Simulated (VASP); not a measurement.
A run of VASP 6.6.1 is set up as follows.

Contents of INCAR:

```
ALGO = Normal ; DIPOL = 0.5 0.5 0.500
EDIFF = 1E-6 ; ENCUT = 520
GGA = CA ; GGA_COMPAT = False
IDIPOL = 3 ; ISIF = 2
ISMEAR = 0 ; LASPH = True
LCHARG = False ; LDIPOL = True
LREAL = False ; LWAVE = False
NBANDS = 11 ; NELM = 120
NELMDL = -8 ; PREC = Accurate
SIGMA = 0.02
```

The input KPOINTS:

```
k-points
0
Gamma
  9 9 1
```

The input POSCAR:

```
MgO
1.0
    3.3330000000      0.0000000000      0.0000000000
   -1.6665000000      2.8864626708      0.0000000000
    0.0000000000      0.0000000000     28.0000000000
Mg O
1 1
Direct
    0.3333333333      0.6666666667      0.5178571429
    0.6666666667      0.3333333333      0.4821428571
```

Potentials or basis: VASP PAW LDA potentials, release 64 (Mg, O).

Launch:

```console
$ cat potpaw_LDA.64/Mg/POTCAR potpaw_LDA.64/O/POTCAR > POTCAR
$ mpirun -np 1 vasp_std > vasp.out
```

**Question.** Predict the largest force.

**Answer.** 4.840 eV/Å.

**Question.** Estimate the band gap on the k mesh.

**Answer.** 0.18 eV, direct.

Forces on the atoms (eV/Å):
```
Mg   0.000  0.000 -4.840
O    0.000  0.000  4.840
```

The LDA single point behind this (2 atoms in its input) needed 44 s (wall time) on one MPI rank of Intel Xeon 6975P-C (Granite Rapids). The host was shared with other jobs, which can slow a run.
